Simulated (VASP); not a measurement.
**BaAgF3: vibrations by perturbation theory with PBE**

The system is BaAgF3.

```
Ba Ag F
1.0
     4.57915    0.00000    0.00000
     0.00000    4.57915    0.00000
     0.00000    0.00000    4.57915
Ba Ag F
1 1 3
Direct
  0.00000 0.00000 0.00000
  0.50000 0.50000 0.50000
  0.00000 0.50000 0.50000
  0.50000 0.50000 0.00000
  0.50000 0.00000 0.50000
```

* Program: VASP 6.6.1
* Task: vibrations by perturbation theory
* Functional: PBE
* Potentials or basis: VASP PAW PBE potentials, release 64 (Ba_sv, Ag, F)
* Cutoff: 520 eV
* k mesh: 8 × 8 × 8
* Occupations: gaussian, width 0.01 eV
* Spin: no spin polarisation
* Dipole correction: no
* Further INCAR settings: ALGO = Normal; EDIFF = 1e-08; IBRION = 8; NSW = 1

```
Electronic dielectric tensor (diagonal)                 : 3.10
Born charges (mean of the diagonal)                     : Ba +2.68; Ag +1.24; F -1.31 e
Highest phonon frequency at Γ, LO-TO splitting left out : 399 cm⁻¹
Most unstable mode                                      : 160i cm⁻¹
```

Phonon frequencies in cm⁻¹ (negative: imaginary):
```tsv
q point	frequencies
(0.000, 0.000, 0.000)	-160 -160 -160 -151 -151 -151 0 0 0 30 30 30 399 399 399
```

Electronic dielectric tensor:
```
3.10 0.00 0.00
0.00 3.10 0.00
0.00 0.00 3.10
```

Born effective charge tensors (e):
atom 1, Ba
```
2.68 0.00 0.00
0.00 2.68 0.00
0.00 0.00 2.68
```
atom 2, Ag
```
1.24 0.00 0.00
0.00 1.24 0.00
0.00 0.00 1.24
```
atom 3, F
```
-1.65  0.00  0.00
 0.00 -1.14  0.00
 0.00  0.00 -1.14
```
atom 4, F
```
-1.14  0.00  0.00
 0.00 -1.14  0.00
 0.00  0.00 -1.65
```
atom 5, F
```
-1.14  0.00  0.00
 0.00 -1.65  0.00
 0.00  0.00 -1.14
```

Run time: 59 min on 1 thread of Intel Xeon 8259CL, with other jobs on the host, peak memory 0.8 GiB.

Caveat: some modes are imaginary.
